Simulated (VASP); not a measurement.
Crystal: Al2O3.

```
CELL_PARAMETERS angstrom
1.37516 0.79395 6.86895
-1.37516 0.79395 6.86895
0.00000 -1.58790 6.86895
ATOMIC_POSITIONS crystal
Al 0.80706 0.80706 0.80706
Al 0.30674 0.30674 0.30674
O 0.97183 0.97183 0.97183
O 0.41788 0.41788 0.41788
O 0.19349 0.19349 0.19349
```

Base run:

- Program: VASP 6.6.1
- Functional: PBEsol
- Potentials or basis: VASP PAW PBE potentials, release 64 (Al, O)
- Cutoff: 600 eV
- k mesh: 12 × 12 × 12
- Occupations: gaussian, width 0.05 eV
- Spin: no spin polarisation

Its results: band gap on the k mesh 2.90 eV; pressure 25.4 GPa; largest force 0.674 eV/Å.

Problem. The run is repeated on the same cell with these changes: functional from PBEsol to PBE. What comes out?

Solution. Band gap on the k mesh 2.98 eV; pressure 30.2 GPa; largest force 0.638 eV/Å.

PBE binds less tightly than PBEsol, so the same cell stands under more pressure.

Caveats: the cell stands under pressure; the PAW data sets were made with another functional, which shifts forces and pressure a little (at least some runs).

A k mesh can miss the band edges.

Wall-clock times with 5 atoms in the input: PBE single point, 24 min; PBEsol single point, 24 min. They ran on one MPI rank of Intel Xeon 8259CL. Launch command: `mpirun -np 1 vasp_std > vasp.out`. Each time covers all that its run computed. The hosts were shared with other jobs.
